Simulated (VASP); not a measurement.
Set up this calculation in VASP 6.6.1, as the native input.

```
Task                   : relaxation of cell and atoms
Functional             : PBE
Potentials or basis    : VASP PAW PBE potentials, release 64 (Cu, Ge_d)
Cutoff                 : 600 eV
k mesh                 : 14 × 14 × 12
Occupations            : gaussian, width 0.1 eV
Spin                   : no spin polarisation
Dipole correction      : no
Further INCAR settings : ALGO = Normal; EDIFF = 1e-07; IBRION = 2; EDIFFG = -0.01; NSW = 100; ISIF = 3
```

The structure of CuGe lies in POSCAR:

```
CuGe
1.0
    2.8152492938      0.0000000000      0.0000000000
    0.0000000000      2.8152492938      0.0000000000
    0.0000000000      0.0000000000      3.8050299627
Cu Ge
1 1
Direct
    0.5000000000      0.5000000000      0.5000000000
    0.0000000000      0.0000000000      0.0000000000
```

These files were run (other wordings do the same):

INCAR

```
PREC = Accurate
ENCUT = 600
EDIFF = 1E-7
ISMEAR = 0
SIGMA = 0.1
LREAL = False
LASPH = True
NELM = 80
ALGO = Normal
ISIF = 3
LWAVE = False
LCHARG = False
GGA = PE
IBRION = 2
NSW = 100
EDIFFG = -0.01
```

KPOINTS

```
regular mesh
0
Gamma
  14 14 12
```

Potentials or basis: VASP PAW PBE potentials, release 64 (Cu, Ge_d).

Launch:

```bash
$ cat potpaw_PBE.64/Cu/POTCAR potpaw_PBE.64/Ge_d/POTCAR > POTCAR
$ mpirun -np 1 vasp_std > vasp.out
```

It gave:

The relaxed volume is 15.11 Å³/atom, the relaxed cell is a = 2.838 Å, b = 2.838 Å, c = 3.751 Å, α = 90.00°, β = 90.00°, γ = 90.00° and the space group after relaxing (to 0.1 Å) is P4/mmm (No. 123). The energy gained by relaxing is 1.0 meV/atom. The ionic steps are 7, the pressure after relaxing is 0.0 GPa and the band gap on the k mesh is zero (an odd number of electrons rules out a gap without spin polarisation).

Caveat: an odd number of electrons without spin polarisation forces a metal; a magnetic or distorted state may lie lower.

Run time: 2.8 min on 1 thread of Intel(R) Xeon(R) 6975P-C (Granite Rapids), on a shared host, peak memory 0.29 GiB.
